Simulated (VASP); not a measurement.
# H3CCl in VASP: notebook, part 2 of 2

VASP 6.6.1.

## 3. Single point, PBE+D3(BJ)

Contents of INCAR:

```
ALGO = Normal
EDIFF = 1E-6
ENCUT = 520
GGA = PE
GGA_COMPAT = False
ISIF = 2
ISMEAR = -1
IVDW = 12
LASPH = True
LCHARG = False
LREAL = Auto
LWAVE = False
NBANDS = 82
NELM = 120
PREC = Accurate
SIGMA = 0.05
```

Contents of KPOINTS:

```
k-points
0
Gamma
  1 1 1
```

Contents of POSCAR:

```
H3CCl
1.0
    8.3815160000      0.0000000000      0.0000000000
    0.0000000000      8.3815160000      0.0000000000
    0.0000000000      0.0000000000      8.3815160000
C Cl H
8 8 24
Direct
    0.1870067420      0.0494421296      0.6974633229
    0.1481712855      0.6096391154      0.9093104398
    0.7830564304      0.1060309376      0.0612299732
    0.7406774622      0.7126992301      0.4355417325
    0.2111312560      0.5137376102      0.3470613192
    0.5724382081      0.5325766842      0.9023785196
    0.2478191296      0.1199305710      0.2801044584
    0.8384282748      0.3228055641      0.6643189609
    0.4030655075      0.0609794219      0.7196908053
   -0.0419375206      0.6453009217      1.0002486424
    0.7952141355      0.1002086019      0.2825025926
    0.8393588940      0.6974513918      0.6252806771
    0.3164224706      0.4558125284      0.5192497395
    0.5379456413      0.6366628662      1.0838134772
    0.3083451729     -0.0739007120      0.2125749089
    0.8137072100      0.1060786617      0.6694135047
    0.1455941861      0.1641230536      0.6453725078
    0.1577638222     -0.0419613826      0.6085772550
    0.1231758073      0.0263914070      0.8097461128
    0.2366636298      0.6788986622      0.9772456439
    0.1672251177      0.4867973765      0.9058146521
    0.1292367634      0.6536645638      0.7836768432
    0.7983400616      0.2313543278      0.0237427215
    0.8793516591      0.0280975423      0.0147825286
    0.6657387518      0.0641411411      0.0286463690
    0.6222144061      0.6584727632      0.4552756327
    0.7321229238      0.8457658495      0.4191604478
    0.8126095566      0.6574586268      0.3397118135
    0.1993911364      0.6466849195      0.3450688396
    0.2792573563      0.4774076671      0.2350052186
    0.0878122764      0.4605133487      0.3385783670
    0.5122700953      0.6033156770      0.8095910096
    0.6973082197      0.5456292155      0.8803419334
    0.5393057771      0.4090190844      0.9138561568
    0.2577695968      0.2015864433      0.1800390287
    0.1262898025      0.1051599734      0.3289261752
    0.3262178346      0.1494121111      0.3750753444
    0.7157893632      0.3718897631      0.6789105933
    0.9053135495      0.3545182041      0.7735712728
    0.8918315016      0.3555084784      0.5465836968
```

Potentials or basis: VASP PAW PBE potentials, release 64 (C, Cl, H).

The run is started by

```bash
$ cat potpaw_PBE.64/C/POTCAR potpaw_PBE.64/Cl/POTCAR potpaw_PBE.64/H/POTCAR > POTCAR
$ mpirun -np 1 vasp_gam > vasp.out
```

Wall time 83 s (1 thread of Intel Xeon (Emerald Rapids), shared host); peak memory 0.54 GiB.

Results (log left out):

| Quantity | Value |
| --- | --- |
| Free energy | -181.5582 eV |
| Pressure | -0.8 GPa |
| Largest force | 2.727 eV/Å |
| Band gap on the k mesh | 5.47 eV |
| Dispersion energy per atom | -0.055 eV |

Forces in eV/Å, atoms in the order of the input:
```
C   -0.195  0.616 -0.597
C   -0.830  2.377 -1.048
C    0.776  0.218  0.497
C   -0.220  1.117  0.228
C   -0.560  0.391 -1.789
C   -0.297  1.118 -0.147
C   -0.822 -0.990 -0.124
C   -0.733 -0.070  0.049
Cl  -0.562 -0.076  0.063
Cl  -0.156 -0.040  0.503
Cl  -0.009  0.265 -0.813
Cl   0.306 -0.065  0.090
Cl   0.034 -0.120  0.225
Cl   0.000 -0.037  0.389
Cl   0.013  0.029 -0.112
Cl  -0.030  0.043 -0.033
H    0.345 -0.316  0.391
H    0.173 -0.182  0.195
H    0.443 -0.026 -0.013
H   -0.018 -0.253 -0.284
H    0.488 -1.838  0.148
H    0.614 -0.239  0.831
H    0.068 -0.325  0.203
H   -0.436  0.292  0.181
H   -0.369 -0.293 -0.108
H    0.318  0.074 -0.442
H   -0.174 -1.144 -0.282
H   -0.262  0.036  0.366
H    0.098 -0.662  0.059
H   -0.488  0.314  1.184
H    0.879  0.206  0.381
H   -0.226 -0.544 -0.008
H    0.849 -0.119 -0.149
H   -0.419 -0.461 -0.078
H   -0.167  0.182 -0.094
H    0.181  0.324 -0.437
H    0.776  0.459  0.722
H    0.637 -0.180 -0.403
H    0.162  0.046 -0.667
H   -0.187 -0.123  0.922
```

Stress tensor (GPa, compression positive):
```
-0.68 -0.03  0.41
-0.03 -0.49  0.16
 0.41  0.16 -1.23
```

Levels at points of the mesh, in eV from the valence-band top:
```csv
k point,band 54,band 55,band 56,band 57,band 58,band 59
"(0.00, 0.00, 0.00)",-0.10,-0.05,0.00,5.47,5.85,6.20
```

Caveat: the k points lie up to 0.75 Å⁻¹ apart.

## 4. Single point, PBE+D3(BJ)

Contents of INCAR:

```
PREC = Accurate
ENCUT = 520
EDIFF = 1E-6
ISMEAR = -1
SIGMA = 0.05
LREAL = Auto
LASPH = T
NELM = 120
ALGO = Normal
ISIF = 2
LWAVE = F
LCHARG = F
GGA = PE
IVDW = 12
NBANDS = 82
GGA_COMPAT = F
```

Contents of KPOINTS:

```
regular mesh
0
Gamma
  1 1 1
```

Contents of POSCAR:

```
H3CCl
1.0
    8.3815160000      0.0000000000      0.0000000000
    0.0000000000      8.3815160000      0.0000000000
    0.0000000000      0.0000000000      8.3815160000
C Cl H
8 8 24
Direct
    0.1910036323      0.0334664994      0.6992529752
    0.1412870894      0.5946537595      0.9138919499
    0.7508307566      0.1104812065      0.0627571432
    0.7379810526      0.7260977608      0.4574590086
    0.2188028991      0.5018304564      0.3422531198
    0.5691929718      0.5630246366      0.8946591524
    0.2523051916      0.1073791424      0.2716095752
    0.8410888913      0.3294153468      0.6679698518
    0.4111547362      0.0409949704      0.7253938309
   -0.0415318661      0.6597374508      0.9959176836
    0.8005353685      0.1037640446      0.2749502596
    0.8509081173      0.7200964599      0.6401705849
    0.3286756238      0.4417339298      0.5165771920
    0.5447224583      0.6547144932      1.0841475456
    0.3215766694     -0.0810115974      0.2141140099
    0.8089467347      0.1121276867      0.6762499767
    0.1780226871      0.1220304298      0.6078494630
    0.1609732655     -0.0867981401      0.6544758729
    0.1291771083      0.0586886668      0.8101159742
    0.2408036923      0.6525430483      0.9693711734
    0.1413467444      0.4645937561      0.9457477621
    0.1451288764      0.6105697346      0.7876737335
    0.7482894503      0.2388470057      0.0358884956
    0.8400031689      0.0462684794     -0.0056433705
    0.6395501721      0.0574120481      0.0338363609
    0.6326421139      0.6502284312      0.4908539219
    0.7003744907      0.8512541168      0.4354701465
    0.8050452925      0.6843630675      0.3490657299
    0.2011449957      0.6320217011      0.3619631580
    0.3036324216      0.5001362522      0.2386799715
    0.1143826487      0.4280371236      0.3310141029
    0.5150261599      0.6342528010      0.7963714440
    0.6982269079      0.5378859863      0.8769893179
    0.4996351495      0.4520542584      0.8900418492
    0.2628760716      0.1928768018      0.1785237897
    0.1275544901      0.1067348675      0.2945529186
    0.3189995700      0.1547572062      0.3736316915
    0.7229956967      0.3867319468      0.6712986052
    0.9151089135      0.3576202682      0.7711015525
    0.8978447336      0.3605552981      0.5513322411
```

The run is started by

```bash
$ cat potpaw_PBE.64/C/POTCAR potpaw_PBE.64/Cl/POTCAR potpaw_PBE.64/H/POTCAR > POTCAR
$ mpirun -np 1 vasp_gam > vasp.out
```

It took 1.8 min on 1 thread of Intel Xeon 8481C, shared host; peak memory 0.54 GiB.

Results (log left out):

* Free energy: -181.3436 eV
* Pressure: -0.4 GPa
* Largest force: 2.320 eV/Å
* Band gap on the k mesh: 5.41 eV
* Dispersion energy per atom: -0.054 eV

Forces on the atoms (eV/Å):
```
C    1.177 -0.778 -0.228
C   -0.362 -1.867  0.878
C    0.964  0.990  0.405
C   -0.787 -0.087 -0.106
C    1.724  1.543 -0.175
C   -0.251 -0.453 -0.767
C    0.425  0.432  0.690
C   -0.239 -0.331 -0.833
Cl  -0.627 -0.130  0.204
Cl  -0.257  0.541  0.332
Cl  -0.294 -0.168 -0.463
Cl   0.293  0.176 -0.449
Cl   0.009 -0.190  0.048
Cl   0.127 -0.060 -0.188
Cl   0.031 -0.126 -0.081
Cl   0.118  0.457 -0.231
H   -0.631  0.450 -0.296
H    0.050  0.365  0.134
H    0.074  0.162  0.226
H    0.516  0.526  0.498
H    0.424  0.682 -0.462
H   -0.168  0.102 -0.963
H    0.074 -0.264 -0.215
H    0.489  0.037  0.046
H   -1.220 -0.499  0.299
H    0.565  0.440 -0.841
H    0.112 -0.527  0.217
H   -0.252 -0.034  0.952
H   -0.649 -0.608 -0.156
H   -0.635 -0.494  0.528
H   -0.496 -0.100 -0.161
H    0.592  0.239  0.572
H   -0.685  0.321  0.002
H    0.183 -0.194  0.379
H    0.555  0.548 -1.189
H   -1.123 -0.472  0.523
H    0.032 -0.327  0.044
H    0.266 -0.184  0.142
H    0.012  0.212 -0.074
H   -0.135 -0.332  0.760
```

Stress tensor (GPa, compression positive):
```
-0.01 -0.30  0.13
-0.30 -0.70  0.10
 0.13  0.10 -0.43
```

Levels at points of the mesh, in eV from the valence-band top:
```csv
k point,band 54,band 55,band 56,band 57,band 58,band 59
"(0.00, 0.00, 0.00)",-0.10,-0.05,0.00,5.41,5.68,6.03
```

Caveat: the k points lie up to 0.75 Å⁻¹ apart.

## 5. The runs side by side

```tsv
cell	gap on the mesh (eV)	pressure (GPa)	largest force (eV/Å)
as given, atomic positions A	5.23	-0.8	2.84
as given, atomic positions B	5.47	-0.8	2.73
as given, atomic positions C	5.41	-0.4	2.32
```

Alike in all rows: task single point; level PBE+D3(BJ); potentials or basis VASP PAW PBE potentials, release 64 (C, Cl, H); no spin polarisation; k mesh 1 × 1 × 1; cutoff (eV) 520; smearing fermi-dirac 0.05 eV.

Caveats: all runs use coarse meshes.

Total energies depend on the potentials used, so only differences within one code and one set of settings carry meaning.
